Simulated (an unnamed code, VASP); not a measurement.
Two plane-wave programs on TiAl3

```
Ti Al
1.0
    -1.92267    1.92267    4.31140
     1.92267   -1.92267    4.31140
     1.92267    1.92267   -4.31140
Ti Al
1 3
Direct
  0.99433 0.99433 0.00000
  0.51044 0.51044 0.00000
  0.74981 0.24981 0.50000
  0.24981 0.74981 0.50000
```

Change from the starting cell: mode 4 (195.7 1/cm) frozen in, largest displacement +0.090 Å.

Alike in both runs: task single point; functional PBE; k mesh 18 × 18 × 18; occupations gaussian, width 0.15 eV; no spin polarisation.

```csv
,VASP,unnamed code
version,VASP 6.6.1,unnamed code
potentials or method,"VASP PAW PBE potentials, release 64 (Ti_sv, Al)","scalar-relativistic, plane waves, PAW"
plane-wave cutoff (eV),520,420
valence electrons in the cell,21,21
```

|  | VASP | unnamed code | unnamed code less VASP |
| --- | --- | --- | --- |
| gap on the k mesh at the Fermi level (eV) | none | none | - |
| pressure (GPa) | 0.1 | 0.2 | +0.10 |
| rms of the force components (eV/Å) | 0.138 | 0.138 | 0.0000 |

Atom by atom the forces differ by 0.000 eV/Å (rms over components). A gap of «none» marks a metal or a gap that the smearing closes.

Run times:

- unnamed code: 32 s of wall time on 2 threads of an Arm Neoverse V1, started by `dft run input.yaml --threads 2 --pin off --max-ram 5120MiB --backend cpu --events-out ev --progress --plain --runs-dir out`.

Each run was timed once on a shared host, so it is rough. A run may also have computed things that aren't shown. The unnamed code was a development build.
